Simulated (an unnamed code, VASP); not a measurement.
## Two plane-wave programs on Bi3Sb2

```xyz
5
Lattice="5.5582 0.0000 0.0000 -2.7791 4.8135 0.0000 0.0000 0.0000 6.4679" Properties=species:S:1:pos:R:3 pbc="T T T"
Sb    0.0000    3.2090    1.4801
Sb    2.7791    1.6045    4.9878
Bi    0.0000    0.0000    0.0000
Bi    0.0000    3.2090    4.8339
Bi    2.7791    1.6045    1.6340
```

Alike in both runs: functional PBE; k mesh 12 × 12 × 6; occupations gaussian, width 0.1 eV; no spin polarisation.

The unnamed code relaxed the structure, and its values are those at the end. VASP's run is a single point on that final structure, the one shown.

|  | VASP | unnamed code |
| --- | --- | --- |
| version | VASP 6.6.1 | unnamed code |
| potentials or method | VASP PAW PBE potentials, release 64 (Sb, Bi_d) | scalar-relativistic, plane waves, PAW |
| plane-wave cutoff (eV) | 520 | 420 |
| valence electrons in the cell | 55 | 75 |

```tsv
	VASP	unnamed code	unnamed code less VASP
gap on the k mesh at the Fermi level (eV)	none	none	-
pressure (GPa)	-0.1	0.0	+0.07
```

A gap of «none» marks a metal or a gap that the smearing closes. VASP's potentials hold 55 valence electrons a cell and the unnamed code's 75, so a difference there can come from the potentials and not from the codes.

Neither program's run includes spin-orbit coupling.

Time and hardware:

- unnamed code: 5.2 min of wall time on 1 thread of an Intel Xeon 6975P-C (Granite Rapids), started by `dft run input.yaml --threads 1 --pin off --max-ram 2560MiB --backend cpu --events-out ev --progress --plain --runs-dir out`.

Each time is that of a single run on a host shared with other jobs, which can slow it. The unnamed code's time covers its whole relaxation, of 14 steps. The unnamed code was a development build.
